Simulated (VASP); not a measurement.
# AlRu (P4mm) in VASP: further runs

The runs below take AlRu through single point, with r2SCAN.

All numbers are computed with VASP 6.6.1; they aren't measurements. Logs are shortened: lines on timing, memory, paths and dates and some standing lists are left out, and cuts for length are marked.

## Step 1: The cell of the first run

It takes space group P4mm (No. 99, tetragonal). Conventional cell: a = 2.983 Å, b = 2.983 Å, c = 2.983 Å, α = 90.00°, β = 90.00°, γ = 90.00°. Within 3.4 Å of Al (site symmetry 4mm) lie 8 Ru at 2.56 to 2.60 Å and 6 Al at 2.98 Å. Within 3.4 Å of Ru (site symmetry 4mm) lie 8 Al at 2.56 to 2.60 Å and 6 Ru at 2.98 Å.

## Step 2: Single point, r2SCAN (all Ru atoms moved +0.037 Å, as atom 2 along Cartesian [0 0 1])

File POSCAR:

```
AlRu
1.0
    2.9826244058      0.0000000000      0.0000000000
    0.0000000000      2.9826244058      0.0000000000
    0.0000000000      0.0000000000      2.9826244058
Al Ru
1 1
Direct
    0.0000000000      0.0000000000      0.0000000000
    0.5000000000      0.5000000000      0.5125728201
```

File INCAR.step1:

```
SYSTEM = AlRu
ALGO = Normal ; EDIFF = 1E-4
ENCUT = 520 ; GGA = PE
ISMEAR = 0 ; LASPH = .TRUE.
LCHARG = .FALSE. ; LREAL = .FALSE.
LWAVE = .TRUE. ; NBANDS = 16
NELM = 80 ; PREC = Accurate
SIGMA = 0.15
```

File INCAR.step2:

```
SYSTEM = AlRu
ALGO = Normal ; EDIFF = 1E-6
ENCUT = 520 ; ISIF = 2
ISMEAR = 0 ; ISTART = 1
LASPH = .TRUE. ; LCHARG = .FALSE.
LMIXTAU = .TRUE. ; LREAL = .FALSE.
LWAVE = .FALSE. ; METAGGA = R2SCAN
NBANDS = 16 ; NELM = 80
PREC = Accurate ; SIGMA = 0.15
```

File KPOINTS:

```
k-points
0
G
  20 20 20
  0 0 0
```

Potentials or basis: VASP PAW PBE potentials, release 64 (Al, Ru_pv).

Command:

```bash
cat potpaw_PBE.64/Al/POTCAR potpaw_PBE.64/Ru_pv/POTCAR > POTCAR
cp INCAR.step1 INCAR
mpirun -np 1 vasp_std > vasp.out
cp INCAR.step2 INCAR
mpirun -np 1 vasp_std > vasp.out
```

OUTCAR:

```text
SYSTEM = AlRu
   EDIFF = 1E-6
   ENCUT = 520
   ISIF = 2
   ISMEAR = 0
   ISTART = 1
   LASPH = .TRUE.
   LREAL = .FALSE.
   METAGGA = R2SCAN
   NELM = 80
   PREC = Accurate

 ion  position               nearest neighbor table
   1  0.000  0.000  0.000-   2 2.56   2 2.56   2 2.56   2 2.56   2 2.60   2 2.60   2 2.60   2 2.60

   2  0.500  0.500  0.513-   1 2.56   1 2.56   1 2.56   1 2.56   1 2.60   1 2.60   1 2.60   1 2.60

  LATTYP: Found a simple cubic cell.
 ALAT       =     2.9826244058

  Lattice vectors:

 A1 = (   2.9826244058,   0.0000000000,   0.0000000000)
 A2 = (   0.0000000000,   2.9826244058,   0.0000000000)
 A3 = (   0.0000000000,   0.0000000000,   2.9826244058)

Analysis of symmetry for initial positions (statically):
=====================================================================
 Subroutine PRICEL returns:
 Original cell was already a primitive cell.

 Routine SETGRP: Setting up the symmetry group for a
 simple cubic supercell.

 Subroutine GETGRP returns: Found  8 space group operations
 (whereof  8 operations were pure point group operations)
 out of a pool of 48 trial point group operations.

The static configuration has the point symmetry C_4v.

Analysis of symmetry for dynamics (positions and initial velocities):
=====================================================================
 Subroutine PRICEL returns:
 Original cell was already a primitive cell.

 Routine SETGRP: Setting up the symmetry group for a
 simple cubic supercell.

 Subroutine GETGRP returns: Found  8 space group operations
 (whereof  8 operations were pure point group operations)
 out of a pool of 48 trial point group operations.

The dynamic configuration has the point symmetry C_4v.

 Subroutine INISYM returns: Found  8 space group operations
 (whereof  8 operations are pure point group operations),
 and found     1 'primitive' translations

----------------------------------------------------------------------------------------

                                     Primitive cell

  volume of cell :      26.5336

  direct lattice vectors                    reciprocal lattice vectors
     2.982624406  0.000000000  0.000000000     0.335275202  0.000000000  0.000000000
     0.000000000  2.982624406  0.000000000     0.000000000  0.335275202  0.000000000
     0.000000000  0.000000000  2.982624406     0.000000000  0.000000000  0.335275202

  length of vectors
     2.982624406  2.982624406  2.982624406     0.335275202  0.335275202  0.335275202

  position of ions in fractional coordinates (direct lattice)
     0.000000000  0.000000000  0.000000000
     0.500000000  0.500000000  0.512572820

  ion indices of the primitive-cell ions
   primitive index   ion index
                 1           1
                 2           2

----------------------------------------------------------------------------------------

 KPOINTS: k-points

Automatic generation of k-mesh.
 Grid dimensions read from file:
 generate k-points for:   20   20   20

 Generating k-lattice:

  Cartesian coordinates                     Fractional coordinates (reciprocal lattice)
     0.016763760  0.000000000  0.000000000     0.050000000  0.000000000  0.000000000
     0.000000000  0.016763760  0.000000000     0.000000000  0.050000000  0.000000000
     0.000000000  0.000000000  0.016763760     0.000000000  0.000000000  0.050000000

  Length of vectors
     0.016763760  0.016763760  0.016763760

  Shift w.r.t. Gamma in fractional coordinates (k-lattice)
     0.000000000  0.000000000  0.000000000

 Subroutine IBZKPT returns following result:
 ===========================================

 Found    726 irreducible k-points:

 Following reciprocal coordinates:
            Coordinates               Weight
  0.000000  0.000000  0.000000      1.000000
  0.050000  0.000000  0.000000      4.000000
  0.000000  0.000000  0.050000      2.000000
  0.100000  0.000000  0.000000      4.000000
  0.000000  0.000000  0.100000      2.000000
  0.150000  0.000000  0.000000      4.000000
[... 16 lines left out ...]
  0.000000  0.050000  0.050000      8.000000
  0.100000  0.050000  0.000000      8.000000
 [... further k-points ...]
   k-points           NKPTS =    726   k-points in BZ     NKDIM =    726   number of bands    NBANDS=     16
   number of dos      NEDOS =    301   number of ions     NIONS =      2
   total plane-waves  NPLWV =  13824
   dimension x,y,z NGX =    24 NGY =   24 NGZ =   24
   dimension x,y,z NGXF=    48 NGYF=   48 NGZF=   48
   ions per type =               1   1
   NGX,Y,Z   is equivalent  to a cutoff of  13.38, 13.38, 13.38 a.u.
   NGXF,Y,Z  is equivalent  to a cutoff of  26.75, 26.75, 26.75 a.u.
 SYSTEM =  AlRu
   PREC   = accura    normal or accurate (medium, high low for compatibility)
   ISTART =      1    job   : 0-new  1-cont  2-samecut
   ICHARG =      0    charge: 1-file 2-atom 10-const
   ISPIN  =      1    spin polarized calculation?
   LNONCOLLINEAR =      F non collinear calculations
   LSORBIT =      F    spin-orbit coupling
   LASPH  =      T    aspherical Exc in radial PAW
   ENCUT  =  520.0 eV  38.22 Ry    6.18 a.u.   5.55  5.55  5.55*2*pi/ulx,y,z
   NELM   =     80;   NELMIN=  2; NELMDL=  0     # of ELM steps
   EDIFF  = 0.1E-05   stopping-criterion for ELM
   LREAL  =      F    real-space projection
   EDIFFG = 0.1E-04   stopping-criterion for IOM
   NSW    =      0    number of steps for IOM
   IBRION =     -1    ionic relax: 0-MD 1-quasi-New 2-CG
   NFREE  =      0    steps in history (QN), initial steepest desc. (CG)
   ISIF   =      2    stress and relaxation
   ISYM   =      2    0-nonsym 1-usesym 2-fastsym
   POTIM  = 0.5000    time-step for ionic-motion
   TEBEG  =    0.0;   TEEND  =   0.0 temperature during run
   PSTRESS=    0.0 pullay stress
   NELECT =      17.0000    total number of electrons
   NUPDOWN=      -1.0000    fix difference up-down
   EMIN   =  10.00;   EMAX   =-10.00  energy-range for DOS
   EFERMI =   0.00;   METHOD = LEGACY
   ISMEAR =     0;   SIGMA  =   0.15  broadening in eV -4-tet -1-fermi 0-gaus
   EFERMI_NEDOS =   21; number of points for ismear=-14 and -15
   IALGO  =     38    algorithm
   IMIX   =      4    mixing-type and parameters
     AMIX     =   0.40;   BMIX     =  1.00
     AMIX_MAG =   1.60;   BMIX_MAG =  1.00
  volume/ion in A,a.u.               =      13.27        89.53
  Fermi-wavevector in a.u.,A,eV,Ry     =   1.411321  2.667011 27.100464  1.991828
  Thomas-Fermi vector in A             =   2.533185
   LORBIT       =      0    0 simple, 1 ext, 2 COOP (PROOUT), +10 PAW based schemes
   METAGGA = R2SCAN    functional components
   LHFCALC =     F    Hartree Fock is set to
   AEXX    =    0.0000 exact exchange contribution
   IVDW    =     0    specifies the selected vdW correction
   LEPSILON=     F    determine dielectric tensor
   LRPA    =     F    only Hartree local field effects (RPA)
 non-spin polarized calculation
 Gauss-broadening in eV      SIGMA  =   0.15
  energy-cutoff  :      520.00
  volume of cell :       26.53
 maximum number of plane-waves:       739
 NGX is ok and might be reduce to    24

 number of electron      16.9999999 magnetization

 Free energy of the ion-electron system (eV)
  ---------------------------------------------------
  ext. energy  EPLUGINS =         0.00000000
  ---------------------------------------------------
  free energy    TOTEN  =       -33.61216158 eV

  energy without entropy =      -33.59442327  energy(sigma->0) =      -33.60329243

 E-fermi :  10.6902     XC(G=0): -13.6664

 val. band max:       10.6801311171   @ k =   0.4000   0.1000   0.1000
 cond. band min:      10.6957711129   @ k =   0.3500   0.4000   0.4000
 fundamental gap:      0.0156399958
 Fermi energy:        10.6902248090

 k-point     1 :       0.0000    0.0000    0.0000
  band No.  band energies     occupation
      1     -32.3853      2.00000
      2     -32.3853      2.00000
      3     -32.3851      2.00000
      4       0.4691      2.00000
      5       6.9589      2.00000
      6       6.9600      2.00000
[... 8 lines left out ...]
     15      22.2224      0.00000
     16      27.3385      0.00000

 k-point     2 :       0.0500    0.0000    0.0000
  band No.  band energies     occupation
      1     -32.3913      2.00000
      2     -32.3848      2.00000
      3     -32.3846      2.00000
      4       0.5205      2.00000
      5       6.9767      2.00000
      6       6.9786      2.00000
[... 8 lines left out ...]
     15      22.4483      0.00000
     16      27.4887      0.00000

 k-point     3 :       0.0000    0.0000    0.0500
  band No.  band energies     occupation
      1     -32.3910      2.00000
      2     -32.3848      2.00000
      3     -32.3848      2.00000
      4       0.5205      2.00000
      5       6.9776      2.00000
      6       6.9777      2.00000
[... 8 lines left out ...]
     15      22.4483      0.00000
     16      27.4883      0.00000

 k-point     4 :       0.1000    0.0000    0.0000
  band No.  band energies     occupation
      1     -32.4085      2.00000
      2     -32.3833      2.00000
      3     -32.3831      2.00000
      4       0.6737      2.00000
      5       7.0231      2.00000
      6       7.0336      2.00000
[... 8 lines left out ...]
     15      22.9657      0.00000
     16      27.9527      0.00000
[... 324 lines left out ...]
 k-point    22 :       0.0500    0.0500    0.0000
  band No.  band energies     occupation
      1     -32.3910      2.00000
      2     -32.3904      2.00000
      3     -32.3841      2.00000
      4       0.5718      2.00000
      5       6.9956      2.00000
      6       6.9966      2.00000
[... 8 lines left out ...]
     15      22.5178      0.00000
     16      27.6334      0.00000

 k-point    23 :       0.0000    0.0500    0.0500
  band No.  band energies     occupation
      1     -32.3910      2.00000
      2     -32.3903      2.00000
      3     -32.3843      2.00000
      4       0.5718      2.00000
      5       6.9954      2.00000
      6       6.9967      2.00000
[... 8 lines left out ...]
     15      22.5170      0.00000
     16      27.6329      0.00000

 k-point    24 :       0.1000    0.0500    0.0000
  band No.  band energies     occupation
      1     -32.4080      2.00000
      2     -32.3892      2.00000
      3     -32.3826      2.00000
      4       0.7244      2.00000
      5       7.0434      2.00000
      6       7.0513      2.00000
[... 8 lines left out ...]
     15      23.0017      0.00000
     16      28.0787      0.00000

 [... further k-points ...]

------------------------ aborting loop because EDIFF is reached ----------------------------------------

  FORCE on cell =-STRESS in cart. coord.  units (eV):
  Direction    XX          YY          ZZ          XY          YZ          ZX
  --------------------------------------------------------------------------------------
  -------------------------------------------------------------------------------------
  Total        0.0445786      0.0445786      0.0250005      0.0000000      0.0000000      0.0000000
  in kB        2.6917890      2.6917890      1.5096087      0.0000000      0.0000000      0.0000000
  external PRESSURE =       2.2977289 kB  Pullay stress =       0.0000000 kB

 VOLUME and BASIS-vectors are now :
 -----------------------------------------------------------------------------
  energy-cutoff  :      520.00
  volume of cell :       26.53
      direct lattice vectors                 reciprocal lattice vectors
     2.982624406  0.000000000  0.000000000     0.335275202  0.000000000  0.000000000
     0.000000000  2.982624406  0.000000000     0.000000000  0.335275202  0.000000000
     0.000000000  0.000000000  2.982624406     0.000000000  0.000000000  0.335275202

 POSITION                                       TOTAL-FORCE (eV/Angst)
 -----------------------------------------------------------------------------------
      0.00000      0.00000      0.00000        -0.000000      0.000000      0.310145
      1.49131      1.49131      1.52881         0.000000     -0.000000     -0.310145
 -----------------------------------------------------------------------------------
    total drift:                                0.000000     -0.000000      0.000274

  FREE ENERGIE OF THE ION-ELECTRON SYSTEM (eV)
  ---------------------------------------------------
  free  energy   TOTEN  =       -33.6121615831 eV

  energy  without entropy=      -33.5944232746  energy(sigma->0) =      -33.60329243
```

It took 3.8 min on 1 thread of Intel Xeon 6975P-C (Granite Rapids), shared host; peak memory 0.4 GiB.

What came out:

```yaml
Free_energy: -33.6122 eV
Pressure: 0.2 GPa
Largest_force: 0.310 eV/Å
Band_gap_on_the_k_mesh: zero (an odd number of electrons rules out a gap without spin polarisation)
```

Forces in eV/Å, atoms in the order of the input:
```
Al   0.000  0.000  0.310
Ru   0.000  0.000 -0.310
```

Caveat: the cell differs from its parent crystal (all Ru atoms moved +0.037 Å, as atom 2 along Cartesian [0 0 1]); the PAW data sets were made with another functional, which shifts forces and pressure a little.

## Step 3: Single point, r2SCAN (all Ru atoms moved +0.013 Å, as atom 2 along Cartesian [0 0 1])

POSCAR, as its differences from that of step 2:

```diff
@@ -9,2 +9,2 @@
     0.0000000000      0.0000000000      0.0000000000
-    0.5000000000      0.5000000000      0.5125728201
+    0.5000000000      0.5000000000      0.5041909400
```

File INCAR.step1:

```
PREC     = Accurate       # precision mode
ENCUT    = 520            # plane-wave cutoff, eV
ISMEAR   = 0              # smearing method
SIGMA    = 0.15           # smearing width, eV
LREAL    = False          # projectors in reciprocal space
LASPH    = True           # aspherical terms in the spheres
NELM     = 60             # most SCF steps
NBANDS   = 16             # bands
GGA      = PE             # functional
ALGO     = Normal         # electronic algorithm
EDIFF    = 1E-4           # SCF threshold, eV
LWAVE    = True           # write WAVECAR
LCHARG   = False          # write CHGCAR
```

File INCAR.step2:

```
PREC     = Accurate       # precision mode
ENCUT    = 520            # plane-wave cutoff, eV
EDIFF    = 1E-6           # SCF threshold, eV
ISMEAR   = 0              # smearing method
SIGMA    = 0.15           # smearing width, eV
LREAL    = False          # projectors in reciprocal space
LASPH    = True           # aspherical terms in the spheres
NELM     = 60             # most SCF steps
ALGO     = Normal         # electronic algorithm
ISIF     = 2              # what is computed and relaxed
LWAVE    = False          # write WAVECAR
LCHARG   = False          # write CHGCAR
METAGGA  = R2SCAN         # meta-GGA
LMIXTAU  = True         
NBANDS   = 16             # bands
ISTART   = 1
```

File KPOINTS:

```
Automatic mesh
0
Gamma
  20 20 20
```

Potentials or basis: VASP PAW PBE potentials, release 64 (Al, Ru_pv).

Command:

```bash
cat potpaw_PBE.64/Al/POTCAR potpaw_PBE.64/Ru_pv/POTCAR > POTCAR
cp INCAR.step1 INCAR
mpirun -np 1 vasp_std > vasp.out
cp INCAR.step2 INCAR
mpirun -np 1 vasp_std > vasp.out
```

OUTCAR:

```text
PREC = Accurate
   ENCUT = 520
   EDIFF = 1E-6
   ISMEAR = 0
   LREAL = False
   LASPH = True
   NELM = 60
   ISIF = 2
   METAGGA = R2SCAN
   ISTART = 1

 ion  position               nearest neighbor table
   1  0.000  0.000  0.000-   2 2.58   2 2.58   2 2.58   2 2.58   2 2.59   2 2.59   2 2.59   2 2.59

   2  0.500  0.500  0.504-   1 2.58   1 2.58   1 2.58   1 2.58   1 2.59   1 2.59   1 2.59   1 2.59

  LATTYP: Found a simple cubic cell.
 ALAT       =     2.9826244058

  Lattice vectors:

[... 644 lines left out ...]
------------------------ aborting loop because EDIFF is reached ----------------------------------------

  FORCE on cell =-STRESS in cart. coord.  units (eV):
  Direction    XX          YY          ZZ          XY          YZ          ZX
  --------------------------------------------------------------------------------------
  -------------------------------------------------------------------------------------
  Total        0.0221834      0.0221834      0.0199684      0.0000000      0.0000000      0.0000000
  in kB        1.3395005      1.3395005      1.2057543      0.0000000      0.0000000      0.0000000
  external PRESSURE =       1.2949184 kB  Pullay stress =       0.0000000 kB

 VOLUME and BASIS-vectors are now :
 -----------------------------------------------------------------------------
  energy-cutoff  :      520.00
  volume of cell :       26.53
      direct lattice vectors                 reciprocal lattice vectors
     2.982624406  0.000000000  0.000000000     0.335275202  0.000000000  0.000000000
     0.000000000  2.982624406  0.000000000     0.000000000  0.335275202  0.000000000
     0.000000000  0.000000000  2.982624406     0.000000000  0.000000000  0.335275202

 POSITION                                       TOTAL-FORCE (eV/Angst)
 -----------------------------------------------------------------------------------
      0.00000      0.00000      0.00000         0.000000      0.000000      0.103350
      1.49131      1.49131      1.50381         0.000000      0.000000     -0.103350
 -----------------------------------------------------------------------------------
    total drift:                                0.000000     -0.000000      0.000244

  FREE ENERGIE OF THE ION-ELECTRON SYSTEM (eV)
  ---------------------------------------------------
  free  energy   TOTEN  =       -33.6173339911 eV

  energy  without entropy=      -33.5996098917  energy(sigma->0) =      -33.60847194
```

It took 3.8 min on 1 thread of Intel Xeon 6975P-C (Granite Rapids), shared host; peak memory 0.4 GiB.

What came out:

| Item | Value |
| --- | --- |
| Free energy | -33.6173 eV |
| Pressure | 0.1 GPa |
| Largest force | 0.103 eV/Å |
| Band gap on the k mesh | zero (an odd number of electrons rules out a gap without spin polarisation) |

Forces on the atoms (eV/Å):
```
Al   0.000  0.000  0.103
Ru   0.000  0.000 -0.103
```

Caveat: the cell differs from its parent crystal (all Ru atoms moved +0.013 Å, as atom 2 along Cartesian [0 0 1]); the PAW data sets were made with another functional, which shifts forces and pressure a little.
